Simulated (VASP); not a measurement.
Here is a VASP 6.6.1 calculation.

Contents of INCAR:

```
SYSTEM = Be
  ALGO = Normal
  EDIFF = 1E-6
  ENCUT = 600
  GGA = PE
  GGA_COMPAT = .False.
  ISIF = 2
  ISMEAR = -1
  LASPH = .True.
  LCHARG = .False.
  LREAL = .False.
  LWAVE = .False.
  NBANDS = 9
  NELM = 120
  PREC = Accurate
  SIGMA = 0.1
```

Contents of KPOINTS:

```
k-points
0
Gamma
  26 26 15
  0 0 0
```

The input POSCAR:

```
Be
1.0
    2.2654376027      0.0000000000      0.0000000000
   -1.1327188014      1.9619265146      0.0000000000
    0.0000000000      0.0000000000      3.5583568285
Be
2
Direct
    0.3333333333      0.6666666667      0.2500000000
    0.6666666667      0.3333333333      0.7500000000
```

Potentials or basis: VASP PAW PBE potentials, release 64 (Be).

Launch:

```bash
$ cat potpaw_PBE.64/Be/POTCAR > POTCAR
$ mpirun -np 1 vasp_std > vasp.out
```

Problem. Predict the band gap on the k mesh.

Solution. Zero (bands 2 and 3 overlap by 1.70 eV).

Problem. What does it give for the pressure?

Solution. 0.2 GPa.

Stress tensor (GPa, compression positive):
```
-0.21  0.00  0.00
 0.00 -0.21  0.00
 0.00  0.00  0.96
```

Cost: the PBE single point behind this (2 atoms in its input) took 53 s of wall time on one MPI rank of Intel Xeon 8481C. The host was shared, so the time is rough.
